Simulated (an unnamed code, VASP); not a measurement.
SiC: VASP beside the unnamed code

```
Si C
1.0
     4.35629    0.00000    0.00000
     0.00000   -4.35629    0.00000
     0.00000    0.00000   -4.35629
Si C
4 4
Direct
  0.02121 0.02121 0.02121
  0.50000 0.50000 0.00000
  0.50000 0.00000 0.50000
  0.00000 0.50000 0.50000
  0.75000 0.75000 0.75000
  0.25000 0.25000 0.75000
  0.25000 0.75000 0.25000
  0.75000 0.25000 0.25000
```

Alike in both runs: task single point; functional r2SCAN; k mesh 6 × 6 × 6; occupations gaussian, width 0.05 eV; no spin polarisation.

|  | VASP | unnamed code |
| --- | --- | --- |
| version | VASP 6.6.1 | unnamed code |
| potentials or method | VASP PAW PBE potentials, release 64 (Si, C) | scalar-relativistic, plane waves, PAW |
| plane-wave cutoff (eV) | 520 | 500 |
| valence electrons in the cell | 32 | 32 |

|  | VASP | unnamed code | unnamed code less VASP |
| --- | --- | --- | --- |
| gap on the k mesh at the Fermi level (eV) | 0.87 | 0.86 | -0.009 |
| least direct gap on the mesh (eV) | 0.87 | 0.86 | -0.009 |
| pressure (GPa) | 0.5 | 0.7 | +0.19 |
| traceless stress, the component that is largest in VASP (GPa) | 0.79 | 0.80 | +0.010 |
| rms of the force components (eV/Å) | 0.830 | 0.831 | +0.0010 |

VASP's potentials were made for PBE, not for r2SCAN. Atom by atom the forces differ by 0.002 eV/Å (rms over components).

Cost of the runs:

|  | VASP | unnamed code |
| --- | --- | --- |
| wall time | not given | 18 s |
| run on | 1 core | 1 thread |
| processor | Intel Xeon 6975P-C (Granite Rapids) | Intel Xeon Platinum 8259CL (Skylake/Cascade Lake) |
| launch command | `mpirun -np 1 vasp_std > vasp.out` | `dft run input.yaml --threads 1 --pin off --max-ram 2560MiB --backend cpu --events-out ev --progress --plain --runs-dir out` |

Each time is that of a single run on a host shared with other jobs, which can slow it. A time includes anything else that the run computed. The unnamed code was a development build. These times show the scale of the cost.
